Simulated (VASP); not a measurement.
# CoSi (NiAs type) (P6_3/mmc) in VASP: notebook

CoSi (NiAs type) is run at these levels: PBE; tasks: single point.

Everything below comes from runs of VASP 6.6.1. Logs are shortened: lines on timing, memory, paths and dates and some standing lists are left out, and cuts for length are marked.

## (1) The cell of the first run

The structure is hexagonal, space group P6_3/mmc (No. 194). Conventional cell: a = 2.953 Å, b = 2.953 Å, c = 4.739 Å, α = 90.00°, β = 90.00°, γ = 120.00°. Within 2.7 Å of Co (site symmetry -3m) lie 6 Si at 2.08 Å and 2 Co at 2.37 Å. Si (site symmetry -6m2) has 6 Co at 2.08 Å within 2.7 Å.

## (2) Single point, PBE

File INCAR:

```
ALGO = Normal
EDIFF = 1E-7
ENCUT = 520
GGA = PE
ISIF = 2
ISMEAR = -1
LASPH = True
LCHARG = False
LREAL = False
LWAVE = False
NBANDS = 21
NELM = 60
PREC = Accurate
SIGMA = 0.08
```

File KPOINTS:

```
k-points
0
Gamma
  12 12 7
```

File POSCAR:

```
CoSi
1.0
    2.9531969963      0.0000000000      0.0000000000
   -1.4765984982      2.5575436211      0.0000000000
    0.0000000000      0.0000000000      4.7392239132
Co Si
2 2
Direct
    0.0000000000      0.0000000000      0.0000000000
    0.0000000000      0.0000000000      0.5000000000
    0.3333333333      0.6666666667      0.2500000000
    0.6666666667      0.3333333333      0.7500000000
```

Potentials or basis: VASP PAW PBE potentials, release 64 (Co, Si).

Run with:

```console
cat potpaw_PBE.64/Co/POTCAR potpaw_PBE.64/Si/POTCAR > POTCAR
mpirun -np 1 vasp_std > vasp.out
```

OUTCAR:

```text
EDIFF = 1E-7
   ENCUT = 520
   GGA = PE
   ISIF = 2
   ISMEAR = -1
   LASPH = True
   LREAL = False
   NELM = 60
   PREC = Accurate

 ion  position               nearest neighbor table
   1  0.000  0.000  0.000-   3 2.08   4 2.08   3 2.08   4 2.08   4 2.08   3 2.08   2 2.37   2 2.37

   2  0.000  0.000  0.500-   3 2.08   4 2.08   3 2.08   4 2.08   4 2.08   3 2.08   1 2.37   1 2.37

   3  0.333  0.667  0.250-   1 2.08   2 2.08   1 2.08   2 2.08   1 2.08   2 2.08   4 2.92   4 2.92
                             4 2.92   4 2.92   4 2.92   4 2.92
   4  0.667  0.333  0.750-   1 2.08   2 2.08   1 2.08   2 2.08   1 2.08   2 2.08   3 2.92   3 2.92
                             3 2.92   3 2.92   3 2.92   3 2.92

  LATTYP: Found a hexagonal cell.
 ALAT       =     2.9531969963
 C/A-ratio  =     1.6047774392

  Lattice vectors:

 A1 = (   2.9531969963,   0.0000000000,   0.0000000000)
 A2 = (  -1.4765984982,   2.5575436211,   0.0000000000)
 A3 = (   0.0000000000,   0.0000000000,   4.7392239132)

Analysis of symmetry for initial positions (statically):
=====================================================================
 Subroutine PRICEL returns:
 Original cell was already a primitive cell.

 Routine SETGRP: Setting up the symmetry group for a
 hexagonal supercell.

 Subroutine GETGRP returns: Found 24 space group operations
 (whereof 12 operations were pure point group operations)
 out of a pool of 24 trial point group operations.

The static configuration has the point symmetry D_3d.
 The point group associated with its full space group is D_6h.

Analysis of symmetry for dynamics (positions and initial velocities):
=====================================================================
 Subroutine PRICEL returns:
 Original cell was already a primitive cell.

 Routine SETGRP: Setting up the symmetry group for a
 hexagonal supercell.

 Subroutine GETGRP returns: Found 24 space group operations
 (whereof 12 operations were pure point group operations)
 out of a pool of 24 trial point group operations.

The dynamic configuration has the point symmetry D_3d.
 The point group associated with its full space group is D_6h.

 Subroutine INISYM returns: Found 24 space group operations
 (whereof 12 operations are pure point group operations),
 and found     1 'primitive' translations

----------------------------------------------------------------------------------------

                                     Primitive cell

  volume of cell :      35.7950

  direct lattice vectors                    reciprocal lattice vectors
     2.953196996  0.000000000  0.000000000     0.338616083  0.195500087  0.000000000
    -1.476598498  2.557543621  0.000000000     0.000000000  0.391000174  0.000000000
     0.000000000  0.000000000  4.739223913     0.000000000  0.000000000  0.211005012

  length of vectors
     2.953196996  2.953196996  4.739223913     0.391000174  0.391000174  0.211005012

  position of ions in fractional coordinates (direct lattice)
     0.000000000  0.000000000  0.000000000
     0.000000000  0.000000000  0.500000000
     0.333333333  0.666666667  0.250000000
     0.666666667  0.333333333  0.750000000

  ion indices of the primitive-cell ions
   primitive index   ion index
                 1           1
                 2           2
                 3           3
                 4           4

----------------------------------------------------------------------------------------

 KPOINTS: k-points

Automatic generation of k-mesh.
 Grid dimensions read from file:
 generate k-points for:   12   12    7

 Generating k-lattice:

  Cartesian coordinates                     Fractional coordinates (reciprocal lattice)
     0.028218007  0.016291674  0.000000000     0.083333333  0.000000000  0.000000000
     0.000000000  0.032583348  0.000000000     0.000000000  0.083333333  0.000000000
     0.000000000  0.000000000  0.030143573     0.000000000  0.000000000  0.142857143

  Length of vectors
     0.032583348  0.032583348  0.030143573

  Shift w.r.t. Gamma in fractional coordinates (k-lattice)
     0.000000000  0.000000000  0.000000000

 Subroutine IBZKPT returns following result:
 ===========================================

 Found     76 irreducible k-points:

 Following reciprocal coordinates:
            Coordinates               Weight
  0.000000  0.000000  0.000000      1.000000
  0.083333 -0.000000  0.000000      6.000000
  0.166667 -0.000000  0.000000      6.000000
  0.250000 -0.000000  0.000000      6.000000
  0.333333 -0.000000  0.000000      6.000000
  0.416667  0.000000  0.000000      6.000000
[... 16 lines left out ...]
  0.250000 -0.000000  0.142857     12.000000
  0.333333 -0.000000  0.142857     12.000000
 [... further k-points ...]
   k-points           NKPTS =     76   k-points in BZ     NKDIM =     76   number of bands    NBANDS=     21
   number of dos      NEDOS =    301   number of ions     NIONS =      4
   total plane-waves  NPLWV =  20736
   dimension x,y,z NGX =    24 NGY =   24 NGZ =   36
   dimension x,y,z NGXF=    48 NGYF=   48 NGZF=   72
   ions per type =               2   2
   NGX,Y,Z   is equivalent  to a cutoff of  13.51, 13.51, 12.63 a.u.
   NGXF,Y,Z  is equivalent  to a cutoff of  27.02, 27.02, 25.26 a.u.
 SYSTEM =  unknown system
   PREC   = accura    normal or accurate (medium, high low for compatibility)
   ISTART =      0    job   : 0-new  1-cont  2-samecut
   ICHARG =      2    charge: 1-file 2-atom 10-const
   ISPIN  =      1    spin polarized calculation?
   LNONCOLLINEAR =      F non collinear calculations
   LSORBIT =      F    spin-orbit coupling
   LASPH  =      T    aspherical Exc in radial PAW
   ENCUT  =  520.0 eV  38.22 Ry    6.18 a.u.   5.49  5.49  8.81*2*pi/ulx,y,z
   NELM   =     60;   NELMIN=  2; NELMDL= -5     # of ELM steps
   EDIFF  = 0.1E-06   stopping-criterion for ELM
   LREAL  =      F    real-space projection
   EDIFFG = 0.1E-05   stopping-criterion for IOM
   NSW    =      0    number of steps for IOM
   IBRION =     -1    ionic relax: 0-MD 1-quasi-New 2-CG
   NFREE  =      0    steps in history (QN), initial steepest desc. (CG)
   ISIF   =      2    stress and relaxation
   ISYM   =      2    0-nonsym 1-usesym 2-fastsym
   POTIM  = 0.5000    time-step for ionic-motion
   TEBEG  =    0.0;   TEEND  =   0.0 temperature during run
   PSTRESS=    0.0 pullay stress
   NELECT =      26.0000    total number of electrons
   NUPDOWN=      -1.0000    fix difference up-down
   EMIN   =  10.00;   EMAX   =-10.00  energy-range for DOS
   EFERMI =   0.00;   METHOD = LEGACY
   ISMEAR =    -1;   SIGMA  =   0.08  broadening in eV -4-tet -1-fermi 0-gaus
   EFERMI_NEDOS =   21; number of points for ismear=-14 and -15
   IALGO  =     38    algorithm
   IMIX   =      4    mixing-type and parameters
     AMIX     =   0.40;   BMIX     =  1.00
     AMIX_MAG =   1.60;   BMIX_MAG =  1.00
  volume/ion in A,a.u.               =       8.95        60.39
  Fermi-wavevector in a.u.,A,eV,Ry     =   1.471607  2.780933 29.465129  2.165626
  Thomas-Fermi vector in A             =   2.586722
   LORBIT       =      0    0 simple, 1 ext, 2 COOP (PROOUT), +10 PAW based schemes
   GGA     = PE    functional components
   LHFCALC =     F    Hartree Fock is set to
   AEXX    =    0.0000 exact exchange contribution
   IVDW    =     0    specifies the selected vdW correction
   LEPSILON=     F    determine dielectric tensor
   LRPA    =     F    only Hartree local field effects (RPA)
 non-spin polarized calculation
  energy-cutoff  :      520.00
  volume of cell :       35.80
 maximum number of plane-waves:       996
 NGX is ok and might be reduce to    24
   NGX = 11   NGY = 11   NGZ = 17

 number of electron      25.9999996 magnetization

 Free energy of the ion-electron system (eV)
  ---------------------------------------------------
  ext. energy  EPLUGINS =         0.00000000
  ---------------------------------------------------
  free energy    TOTEN  =       -22.59053478 eV

  energy without entropy =      -22.55884665  energy(sigma->0) =      -22.57469071

 E-fermi :  15.2964     XC(G=0): -13.7898

 val. band max:       15.2269341287   @ k =   0.3333   0.1667   0.0000
 cond. band min:      15.3306597087   @ k =   0.3333   0.0833   0.0000
 fundamental gap:      0.1037255799
 Fermi energy:        15.2963521944

 k-point     1 :       0.0000    0.0000    0.0000
  band No.  band energies     occupation
      1       0.3303      2.00000
      2       6.3228      2.00000
      3       6.5821      2.00000
      4      10.2599      2.00000
      5      10.5462      2.00000
      6      10.5462      2.00000
[... 13 lines left out ...]
     20      24.7978      0.00000
     21      24.7978      0.00000

 k-point     2 :       0.0833   -0.0000    0.0000
  band No.  band energies     occupation
      1       0.4933      2.00000
      2       6.3606      2.00000
      3       6.7470      2.00000
      4      10.2659      2.00000
      5      10.4872      2.00000
      6      10.5702      2.00000
[... 13 lines left out ...]
     20      25.5976      0.00000
     21      25.8462      0.00000

 k-point     3 :       0.1667   -0.0000    0.0000
  band No.  band energies     occupation
      1       0.9768      2.00000
      2       6.4666      2.00000
      3       7.2300      2.00000
      4      10.1887      2.00000
      5      10.2929      2.00000
      6      10.5977      2.00000
[... 13 lines left out ...]
     20      26.1246      0.00000
     21      27.1345      0.00000

 k-point     4 :       0.2500   -0.0000    0.0000
  band No.  band energies     occupation
      1       1.7635      2.00000
      2       6.6153      2.00000
      3       7.9866      2.00000
      4       9.5665      2.00000
      5      10.2527      2.00000
      6      10.5574      2.00000
[... 13 lines left out ...]
     20      25.4823      0.00000
     21      25.5085      0.00000

 k-point     5 :       0.3333   -0.0000    0.0000
  band No.  band energies     occupation
      1       2.8215      2.00000
      2       6.7446      2.00000
      3       8.5896      2.00000
      4       8.8928      2.00000
      5      10.1831      2.00000
      6      10.4628      2.00000
[... 13 lines left out ...]
     20      24.5324      0.00000
     21      24.5682      0.00000

 k-point     6 :       0.4167    0.0000    0.0000
  band No.  band energies     occupation
      1       4.0952      2.00000
      2       6.5982      2.00000
      3       7.5526      2.00000
      4       9.6131      2.00000
      5      10.1170      2.00000
      6      10.3772      2.00000
[... 13 lines left out ...]
     20      23.8133      0.00000
     21      24.6406      0.00000

 k-point     7 :       0.5000   -0.0000    0.0000
  band No.  band energies     occupation
      1       5.3563      2.00000
      2       5.6232      2.00000
      3       7.2840      2.00000
      4       9.8283      2.00000
      5      10.0932      2.00000
      6      10.3441      2.00000
[... 13 lines left out ...]
     20      23.5386      0.00000
     21      24.6771      0.00000
[... 291 lines left out ...]
      1       0.4710      2.00000
      2       4.9868      2.00000
      3       7.9383      2.00000
      4      10.3096      2.00000
      5      10.6188      2.00000
      6      10.6188      2.00000
[... 13 lines left out ...]
     20      24.8154      0.00000
     21      24.8154      0.00000

 k-point    21 :       0.0833   -0.0000    0.1429
  band No.  band energies     occupation
      1       0.6331      2.00000
      2       5.1026      2.00000
      3       8.0179      2.00000
      4      10.3210      2.00000
      5      10.5548      2.00000
      6      10.6446      2.00000
[... 13 lines left out ...]
     20      25.6109      0.00000
     21      25.8620      0.00000

 k-point    22 :       0.1667   -0.0000    0.1429
  band No.  band energies     occupation
      1       1.1139      2.00000
      2       5.4279      2.00000
      3       8.2526      2.00000
      4      10.2633      2.00000
      5      10.3592      2.00000
      6      10.6772      2.00000
[... 13 lines left out ...]
     20      25.7801      0.00000
     21      26.8263      0.00000

 k-point    23 :       0.2500   -0.0000    0.1429
  band No.  band energies     occupation
      1       1.8957      2.00000
      2       5.8910      2.00000
      3       8.6028      2.00000
      4       9.6773      2.00000
      5      10.3414      2.00000
      6      10.6419      2.00000
[... 13 lines left out ...]
     20      24.6785      0.00000
     21      25.6658      0.00000

 k-point    24 :       0.3333   -0.0000    0.1429
  band No.  band energies     occupation
      1       2.9465      2.00000
      2       6.3595      2.00000
      3       8.5287      2.00000
      4       9.1813      2.00000
      5      10.3012      2.00000
      6      10.5508      2.00000
[... 13 lines left out ...]
     20      24.4368      0.00000
     21      25.3647      0.00000

 [... further k-points ...]

------------------------ aborting loop because EDIFF is reached ----------------------------------------

  FORCE on cell =-STRESS in cart. coord.  units (eV):
  Direction    XX          YY          ZZ          XY          YZ          ZX
  --------------------------------------------------------------------------------------
  -------------------------------------------------------------------------------------
  Total       26.3278424     26.3278424     26.3692080     -0.0000000      0.0000000      0.0000000
  in kB     1178.4282811   1178.4282810   1180.2797944     -0.0000000      0.0000000      0.0000000
  external PRESSURE =    1179.0454522 kB  Pullay stress =       0.0000000 kB

 VOLUME and BASIS-vectors are now :
 -----------------------------------------------------------------------------
  energy-cutoff  :      520.00
  volume of cell :       35.80
      direct lattice vectors                 reciprocal lattice vectors
     2.953196996  0.000000000  0.000000000     0.338616083  0.195500087  0.000000000
    -1.476598498  2.557543621  0.000000000     0.000000000  0.391000174  0.000000000
     0.000000000  0.000000000  4.739223913     0.000000000  0.000000000  0.211005012

 POSITION                                       TOTAL-FORCE (eV/Angst)
 -----------------------------------------------------------------------------------
      0.00000      0.00000      0.00000         0.000000      0.000000      0.000000
      0.00000      0.00000      2.36961         0.000000      0.000000      0.000000
     -0.00000      1.70503      1.18481        -0.000000      0.000000     -0.000000
      1.47660      0.85251      3.55442         0.000000      0.000000      0.000000
 -----------------------------------------------------------------------------------
    total drift:                               -0.000000      0.000000      0.000000

  FREE ENERGIE OF THE ION-ELECTRON SYSTEM (eV)
  ---------------------------------------------------
  free  energy   TOTEN  =       -22.5905347762 eV

  energy  without entropy=      -22.5588466472  energy(sigma->0) =      -22.57469071
```

Wall time 20 s (1 thread of Intel Xeon 6975P-C (Granite Rapids), shared host); peak memory 0.18 GiB.

What came out:

- Free energy: -22.5905 eV
- Pressure: 117.9 GPa
- Band gap on the k mesh: zero (bands 13 and 14 overlap by 3.45 eV)

Caveat: the cell stands under pressure; the run has no spin polarisation. Spin polarisation is off, so any magnetic state and its effect on volume and gap are missing.

## (3) Single point, PBE (8.95 Å³/atom)

File INCAR:

```
ALGO = Normal
EDIFF = 1E-6
ENCUT = 520
GGA = PE
ISIF = 2
ISMEAR = -1
LASPH = True
LCHARG = False
LREAL = False
LWAVE = False
NBANDS = 21
NELM = 100
PREC = Accurate
SIGMA = 0.08
```

KPOINTS is that of step 2.

POSCAR, as its differences from that of step 2:

```diff
@@ -2,3 +2,3 @@
 1.0
-    2.9531969963      0.0000000000      0.0000000000
+    2.9531969962      0.0000000000      0.0000000000
    -1.4765984982      2.5575436211      0.0000000000
```

Potentials or basis: VASP PAW PBE potentials, release 64 (Co, Si).

Run with:

```console
cat potpaw_PBE.64/Co/POTCAR potpaw_PBE.64/Si/POTCAR > POTCAR
mpirun -np 1 vasp_std > vasp.out
```

Wall time 18 s (1 thread of Intel Xeon 6975P-C (Granite Rapids), shared host); peak memory 0.18 GiB.

The run converged. Its results:

```yaml
Free_energy: -22.5905 eV
Pressure: 117.8 GPa
Band_gap_on_the_k_mesh: zero (bands 13 and 14 overlap by 3.45 eV)
```

Stress tensor (GPa, compression positive):
```
117.74   0.00   0.00
  0.00 117.74   0.00
  0.00   0.00 117.94
```

Levels at points of the mesh, in eV from the Fermi level:
```
           k point  band 11  band 12  band 13  band 14  band 15  band 16
(0.00, 0.00, 0.00)    -1.40    -1.40     1.08     5.44     5.44     7.03
(0.50, 0.00, 0.00)    -1.77    -1.25    -1.14    -0.83     0.16     3.66
```

Caveat: the cell stands under pressure; the run has no spin polarisation. Spin polarisation is off, so any magnetic state and its effect on volume and gap are missing.

## (4) Single point, PBE (8.95 Å³/atom)

File INCAR:

```
SYSTEM = CoSi
PREC = Accurate
ENCUT = 520
EDIFF = 1E-7
ISMEAR = -1
SIGMA = 0.08
LREAL = .FALSE.
LASPH = .TRUE.
NELM = 100
ALGO = Normal
ISIF = 2
LWAVE = .FALSE.
LCHARG = .FALSE.
GGA = PE
NBANDS = 21
```

File KPOINTS:

```
regular mesh
0
G
  12 12 7
  0 0 0
```

POSCAR is that of step 3.

Run with:

```console
cat potpaw_PBE.64/Co/POTCAR potpaw_PBE.64/Si/POTCAR > POTCAR
mpirun -np 1 vasp_std > vasp.out
```

Run time: 21 s. Hardware: 1 thread of Intel Xeon 6975P-C (Granite Rapids), shared host; peak memory 0.18 GiB.

The run converged. Its results:

* Free energy: -22.5905 eV
* Pressure: 117.9 GPa
* Band gap on the k mesh: zero (bands 13 and 14 overlap by 3.45 eV)

Stress tensor (GPa, compression positive):
```
117.84   0.00   0.00
  0.00 117.84   0.00
  0.00   0.00 118.03
```

Levels at points of the mesh, in eV from the Fermi level:
| k point | band 9 | band 10 | band 11 | band 12 | band 13 | band 14 | band 15 | band 16 | band 17 | band 18 |
| --- | --- | --- | --- | --- | --- | --- | --- | --- | --- | --- |
| (0.00, 0.00, 0.00) | -3.25 | -3.25 | -1.40 | -1.40 | 1.08 | 5.44 | 5.44 | 7.03 | 8.00 | 8.84 |
| (0.50, 0.00, 0.00) | -2.18 | -2.01 | -1.77 | -1.25 | -1.14 | -0.83 | 0.16 | 3.66 | 4.32 | 7.68 |

Caveat: the cell stands under pressure; the run has no spin polarisation.
